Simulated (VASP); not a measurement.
# BaTe (Fm-3m) in VASP: G0W0 quasiparticle levels with PBE

Aim: the G0W0 quasiparticle levels of BaTe with PBE.

All numbers are computed with VASP 6.6.1; they aren't measurements. Logs are shortened: lines on timing, memory, paths and dates and some standing lists are left out, and cuts for length are marked.

### Step 1. The cell of the first run

It takes space group Fm-3m (No. 225, cubic). Conventional cell: a = 7.065 Å, b = 7.065 Å, c = 7.065 Å, α = 90.00°, β = 90.00°, γ = 90.00°. Ba (site symmetry m-3m) has 6 Te at 3.53 Å within 4.6 Å. Te (site symmetry m-3m) has 6 Ba at 3.53 Å within 4.6 Å.

### Step 2. G0W0 quasiparticle levels, PBE

Input file POSCAR:

```
BaTe
1.0
    0.0000000000      3.5323792488      3.5323792488
    3.5323792488      0.0000000000      3.5323792488
    3.5323792488      3.5323792488      0.0000000000
Ba Te
1 1
Direct
    0.0000000000      0.0000000000      0.0000000000
    0.5000000000      0.5000000000      0.5000000000
```

Input file INCAR.step1:

```
SYSTEM = BaTe
  PREC = Accurate
  ENCUT = 500
  EDIFF = 1E-8
  ISMEAR = 0
  SIGMA = 0.01
  LREAL = .False.
  LASPH = .True.
  NELM = 60
  ALGO = Normal
  LWAVE = .True.
  LCHARG = .False.
  GGA = PE
```

Input file INCAR.step2:

```
SYSTEM = BaTe
  PREC = Accurate
  ENCUT = 500
  EDIFF = 1E-8
  ISMEAR = 0
  SIGMA = 0.01
  LREAL = .False.
  LASPH = .True.
  NELM = 1
  ALGO = Exact
  LWAVE = .True.
  LCHARG = .False.
  GGA = PE
  NBANDS = 491
  LOPTICS = .True.
  ISTART = 1
```

Input file INCAR.step3:

```
SYSTEM = BaTe
  PREC = Accurate
  ENCUT = 500
  EDIFF = 1E-8
  ISMEAR = 0
  SIGMA = 0.01
  LREAL = .False.
  LASPH = .True.
  ALGO = EVGW0
  LWAVE = .False.
  LCHARG = .False.
  GGA = PE
  NELMGW = 1
  NBANDS = 491
  ENCUTGW = 180.0
  NOMEGA = 96
  PRECFOCK = Fast
  ISTART = 1
  NBANDSGW = 16
  OMEGAMAX = 20
```

Input file KPOINTS:

```
Automatic mesh
0
Gamma
  4 4 4
  0 0 0
```

Potentials or basis: VASP PAW PBE potentials, release 64 (Ba_sv_GW, Te_GW).

Run with:

```console
> cat potpaw_PBE.64/Ba_sv_GW/POTCAR potpaw_PBE.64/Te_GW/POTCAR > POTCAR
> cp INCAR.step1 INCAR
> mpirun -np 1 vasp_std > vasp.out
> cp INCAR.step2 INCAR
> mpirun -np 1 vasp_std > vasp.out
> cp INCAR.step3 INCAR
> mpirun -np 1 vasp_std > vasp.out
```

OUTCAR:

```text
SYSTEM = BaTe
   PREC = Accurate
   ENCUT = 500
   EDIFF = 1E-8
   ISMEAR = 0
   LREAL = .False.
   LASPH = .True.
   GGA = PE
   NELMGW = 1
   ENCUTGW = 180.0
   PRECFOCK = Fast
   ISTART = 1

 ion  position               nearest neighbor table
   1  0.000  0.000  0.000-
   2  0.500  0.500  0.500-

  LATTYP: Found a face centered cubic cell.
 ALAT       =     7.0647584976

  Lattice vectors:

 A1 = (   0.0000000000,   3.5323792488,   3.5323792488)
 A2 = (   3.5323792488,   0.0000000000,   3.5323792488)
 A3 = (   3.5323792488,   3.5323792488,   0.0000000000)

Analysis of symmetry for initial positions (statically):
=====================================================================
 Subroutine PRICEL returns:
 Original cell was already a primitive cell.

 Routine SETGRP: Setting up the symmetry group for a
 face centered cubic supercell.

 Subroutine GETGRP returns: Found 48 space group operations
 (whereof 48 operations were pure point group operations)
 out of a pool of 48 trial point group operations.

The static configuration has the point symmetry O_h .

Analysis of symmetry for dynamics (positions and initial velocities):
=====================================================================
 Subroutine PRICEL returns:
 Original cell was already a primitive cell.

 Routine SETGRP: Setting up the symmetry group for a
 face centered cubic supercell.

 Subroutine GETGRP returns: Found 48 space group operations
 (whereof 48 operations were pure point group operations)
 out of a pool of 48 trial point group operations.

The dynamic configuration has the point symmetry O_h .

 Subroutine INISYM returns: Found 48 space group operations
 (whereof 48 operations are pure point group operations),
 and found     1 'primitive' translations

----------------------------------------------------------------------------------------

                                     Primitive cell

  volume of cell :      88.1520

  direct lattice vectors                    reciprocal lattice vectors
     0.000000000  3.532379249  3.532379249    -0.141547655  0.141547655  0.141547655
     3.532379249  0.000000000  3.532379249     0.141547655 -0.141547655  0.141547655
     3.532379249  3.532379249  0.000000000     0.141547655  0.141547655 -0.141547655

  length of vectors
     4.995538641  4.995538641  4.995538641     0.245167731  0.245167731  0.245167731

  position of ions in fractional coordinates (direct lattice)
     0.000000000  0.000000000  0.000000000
     0.500000000  0.500000000  0.500000000

  ion indices of the primitive-cell ions
   primitive index   ion index
                 1           1
                 2           2

----------------------------------------------------------------------------------------

 KPOINTS: Automatic mesh

Automatic generation of k-mesh.
 Grid dimensions read from file:
 generate k-points for:    4    4    4

 Generating k-lattice:

  Cartesian coordinates                     Fractional coordinates (reciprocal lattice)
    -0.035386914  0.035386914  0.035386914     0.250000000  0.000000000  0.000000000
     0.035386914 -0.035386914  0.035386914     0.000000000  0.250000000  0.000000000
     0.035386914  0.035386914 -0.035386914     0.000000000  0.000000000  0.250000000

  Length of vectors
     0.061291933  0.061291933  0.061291933

  Shift w.r.t. Gamma in fractional coordinates (k-lattice)
     0.000000000  0.000000000  0.000000000

 Subroutine IBZKPT returns following result:
 ===========================================

 Found      8 irreducible k-points:

 Following reciprocal coordinates:
            Coordinates               Weight
  0.000000  0.000000  0.000000      1.000000
  0.250000  0.000000  0.000000      8.000000
  0.500000  0.000000  0.000000      4.000000
  0.250000  0.250000  0.000000      6.000000
  0.500000  0.250000  0.000000     24.000000
 -0.250000  0.250000  0.000000     12.000000
  0.500000  0.500000  0.000000      3.000000
 -0.250000  0.500000  0.250000      6.000000
   k-points           NKPTS =      8   k-points in BZ     NKDIM =     64   number of bands    NBANDS=    491
   number of dos      NEDOS =    301   number of ions     NIONS =      2
   total plane-waves  NPLWV =  46656
   dimension x,y,z NGX =    36 NGY =   36 NGZ =   36
   dimension x,y,z NGXF=    72 NGYF=   72 NGZF=   72
   ions per type =               1   1
   NGX,Y,Z   is equivalent  to a cutoff of  11.98, 11.98, 11.98 a.u.
   NGXF,Y,Z  is equivalent  to a cutoff of  23.96, 23.96, 23.96 a.u.
 SYSTEM =  BaTe
   PREC   = accura    normal or accurate (medium, high low for compatibility)
   ISTART =      1    job   : 0-new  1-cont  2-samecut
   ICHARG =      0    charge: 1-file 2-atom 10-const
   ISPIN  =      1    spin polarized calculation?
   LNONCOLLINEAR =      F non collinear calculations
   LSORBIT =      F    spin-orbit coupling
   LASPH  =      T    aspherical Exc in radial PAW
   ENCUT  =  500.0 eV  36.75 Ry    6.06 a.u.   9.11  9.11  9.11*2*pi/ulx,y,z
   NELM   =     60;   NELMIN=  2; NELMDL=  0     # of ELM steps
   EDIFF  = 0.1E-07   stopping-criterion for ELM
   LREAL  =      F    real-space projection
   EDIFFG = 0.1E-06   stopping-criterion for IOM
   NSW    =      0    number of steps for IOM
   IBRION =     -1    ionic relax: 0-MD 1-quasi-New 2-CG
   NFREE  =      0    steps in history (QN), initial steepest desc. (CG)
   ISIF   =      0    stress and relaxation
   ISYM   =      3    0-nonsym 1-usesym 2-fastsym
   POTIM  = 0.5000    time-step for ionic-motion
   TEBEG  =    0.0;   TEEND  =   0.0 temperature during run
   PSTRESS=    0.0 pullay stress
   NELECT =      16.0000    total number of electrons
   NUPDOWN=      -1.0000    fix difference up-down
   EMIN   =  10.00;   EMAX   =-10.00  energy-range for DOS
   EFERMI =   0.00;   METHOD = LEGACY
   ISMEAR =     0;   SIGMA  =   0.01  broadening in eV -4-tet -1-fermi 0-gaus
   EFERMI_NEDOS =   21; number of points for ismear=-14 and -15
   IALGO  =     38    algorithm
   IMIX   =      4    mixing-type and parameters
     AMIX     =   0.40;   BMIX     =  1.00
     AMIX_MAG =   1.60;   BMIX_MAG =  1.00
  volume/ion in A,a.u.               =      44.08       297.44
  Fermi-wavevector in a.u.,A,eV,Ry     =   0.926910  1.751606 11.689607  0.859162
  Thomas-Fermi vector in A             =   2.052923
   LORBIT       =      0    0 simple, 1 ext, 2 COOP (PROOUT), +10 PAW based schemes
   GGA     = PE    functional components
   LHFCALC =     T    Hartree Fock is set to
   PRECFOCK=fast      Normal, Fast or Accurate (Low or Medium for compatibility)
   ENCUT4O =  -1.0   cutoff for four orbital integrals eV
   NKREDX  =     1    reduce k-point grid by
   NKREDY  =     1    reduce k-point grid by
   NKREDZ  =     1    reduce k-point grid by
   AEXX    =    1.0000 exact exchange contribution
   HFSCREEN=    0.0000 screening length (either q_TF or 0.3 A-1)
   HFSCREENC=   0.0000 screening length for correlation (either q_TF or 0.3 A-1)
   ENCUTFOCK=  -1.0 apply spherical cutoff to Coloumb kernel
   IVDW    =     0    specifies the selected vdW correction
   LEPSILON=     F    determine dielectric tensor
   LRPA    =     F    only Hartree local field effects (RPA)
   LRPAFORCE           =     F    calculate RPA forces
   ENCUTGW             = 180.0    cutoff for response function in eV
   ENCUTGWSOFT         = 144.0    soft cutoff for Coulomb kernel in GW response function in eV
   ENCUTLF             =  -1.0    cutoff for local field effects
   NELMGW              =     1    number of iterations in solving QP/BSE equation
   NELMHF              =     1    number of iterations in the inner HF iteration
   NKREDLFX            =     1    NKREDLFY  =   1   NKREDLFZ  =   1
 non-spin polarized calculation
 Gauss-broadening in eV      SIGMA  =   0.01
  energy-cutoff  :      500.00
  volume of cell :       88.15
 maximum number of plane-waves:      2252
  NGX = 20; NGY = 20; NGZ = 20
   NGX = 19   NGY = 19   NGZ = 19
 maximum number of plane-waves:       531

 QP shifts <psi_nk| G(iteration)W_0 |psi_nk>: iteration 1
 for sc-GW calculations column KS-energies equals QP-energies in previous step
 and V_xc(KS)=  KS-energies - (<T + V_ion + V_H > + <T+V_H+V_ion>^1  + <V_x>^1)

 k-point   1 :       0.0000    0.0000    0.0000
  band No.  KS-energies  QP-energies   sigma(KS)   V_xc(KS)     V^pw_x(r,r')   Z            occupation Imag(sigma)

      1     -23.7386     -24.3433     -16.2420     -15.1830     -24.3871       0.5710       2.0000       0.8181
      2      -8.8859     -10.3927     -15.8831     -13.8354     -18.9117       0.7359       2.0000       0.1592
      3      -8.8859     -10.3927     -15.8831     -13.8354     -18.9117       0.7359       2.0000       0.1592
      4      -8.8859     -10.3927     -15.8831     -13.8354     -18.9117       0.7359       2.0000       0.1592
      5      -6.1630      -7.0728     -12.3798     -11.0321     -17.0954       0.6751       2.0000       0.9426
      6       3.2623       2.3506     -11.5958     -10.3914     -12.5523       0.7570       2.0000       0.0405
[... 8 lines left out ...]
     15       9.5544      10.3479      -6.5700      -7.6152      -1.6872       0.7592       0.0000      -0.1996
     16      11.9509      15.7757      -9.0249     -14.4856      -2.1995       0.7004       0.0000      -0.1561

 k-point   2 :       0.2500    0.0000    0.0000
  band No.  KS-energies  QP-energies   sigma(KS)   V_xc(KS)     V^pw_x(r,r')   Z            occupation Imag(sigma)

      1     -23.7329     -24.3359     -16.2434     -15.1906     -24.3903       0.5728       2.0000       0.8210
      2      -9.0858     -10.4836     -15.4679     -13.4804     -18.7910       0.7033       2.0000       0.2206
      3      -8.8913     -10.3957     -15.8746     -13.8263     -18.8984       0.7344       2.0000       0.1533
      4      -8.8913     -10.3957     -15.8746     -13.8263     -18.8984       0.7344       2.0000       0.1533
      5      -5.8261      -6.7509     -12.8586     -11.4931     -17.2193       0.6773       2.0000       0.8293
      6       1.9807       1.0390     -10.5954      -9.3184     -11.8550       0.7374       2.0000       0.0578
[... 8 lines left out ...]
     15      10.6597      12.2020      -7.9071      -9.9917      -2.4390       0.7398       0.0000      -0.2088
     16      11.3917      13.9933      -8.7801     -12.4018      -2.6723       0.7183       0.0000      -0.1813

 k-point   3 :       0.5000    0.0000    0.0000
  band No.  KS-energies  QP-energies   sigma(KS)   V_xc(KS)     V^pw_x(r,r')   Z            occupation Imag(sigma)

      1     -23.7272     -24.3302     -16.2447     -15.1982     -24.3935       0.5762       2.0000       0.8243
      2      -9.2554     -10.5812     -15.1746     -13.2371     -18.7136       0.6843       2.0000       0.2614
      3      -8.8967     -10.3968     -15.8660     -13.8174     -18.8850       0.7323       2.0000       0.1469
      4      -8.8967     -10.3968     -15.8660     -13.8174     -18.8850       0.7323       2.0000       0.1469
      5      -5.5044      -6.4508     -13.2282     -11.8729     -17.3109       0.6982       2.0000       0.7544
      6       1.1592       0.1827     -10.2551      -8.8929     -11.9287       0.7169       2.0000       0.0869
[... 74 lines left out ...]
      1     -23.7235     -24.3313     -16.2514     -15.2030     -24.3955       0.5798       2.0000       0.8280
      2      -9.0722     -10.5960     -15.6527     -13.5585     -18.7835       0.7276       2.0000       0.2035
      3      -8.9607     -10.4725     -15.7953     -13.7297     -18.8623       0.7319       2.0000       0.1755
      4      -8.9607     -10.4725     -15.7953     -13.7297     -18.8623       0.7319       2.0000       0.1755
      5      -5.9658      -6.8668     -12.5379     -11.2243     -17.1399       0.6859       2.0000       0.9097
      6       2.1960       1.1831     -11.1073      -9.7368     -12.5222       0.7391       2.0000       0.0561
[... 8 lines left out ...]
     15      10.3011      11.4397      -7.9342      -9.4854      -2.7178       0.7340       0.0000      -0.2144
     16      11.1031      13.8515      -8.4047     -12.1998      -2.2160       0.7242       0.0000      -0.1807

 k-point   8 :      -0.2500    0.5000    0.2500
  band No.  KS-energies  QP-energies   sigma(KS)   V_xc(KS)     V^pw_x(r,r')   Z            occupation Imag(sigma)

      1     -23.7235     -24.3302     -16.2501     -15.2031     -24.3955       0.5795       2.0000       0.8276
      2      -9.0169     -10.5014     -15.6849     -13.6293     -18.8220       0.7222       2.0000       0.1899
      3      -9.0169     -10.5014     -15.6849     -13.6293     -18.8220       0.7222       2.0000       0.1899
      4      -9.0169     -10.5014     -15.6849     -13.6293     -18.8220       0.7222       2.0000       0.1899
      5      -5.7879      -6.6977     -12.8174     -11.4898     -17.2147       0.6853       2.0000       0.8455
      6       2.0790       1.1310     -10.9736      -9.6820     -12.2949       0.7339       2.0000       0.0586
[... 8 lines left out ...]
     15      10.9132      12.7892      -8.3152     -10.8904      -2.5962       0.7285       0.0000      -0.2076
     16      11.2483      11.6691      -9.8297     -10.4184      -4.7674       0.7149       0.0000      -0.2126
```

It took 44 min on 1 thread of Intel Xeon Platinum 8259CL at 2.50GHz (Skylake/Cascade Lake), shared host; peak memory 2.2 GiB.

Results:

| Quantity | Value |
| --- | --- |
| Quasiparticle gap | 2.68 eV |
| Least direct quasiparticle gap | 3.08 eV |
| Band gap of the starting levels on the mesh | 1.64 eV |
| Least direct gap of the starting levels on the mesh | 2.00 eV |

Caveat: the k points lie up to 0.39 Å⁻¹ apart; bands, screening cutoff and mesh are small and nothing is extrapolated, so the quasiparticle values aren't converged; spin-orbit coupling is left out, which moves the levels of the heavy elements.
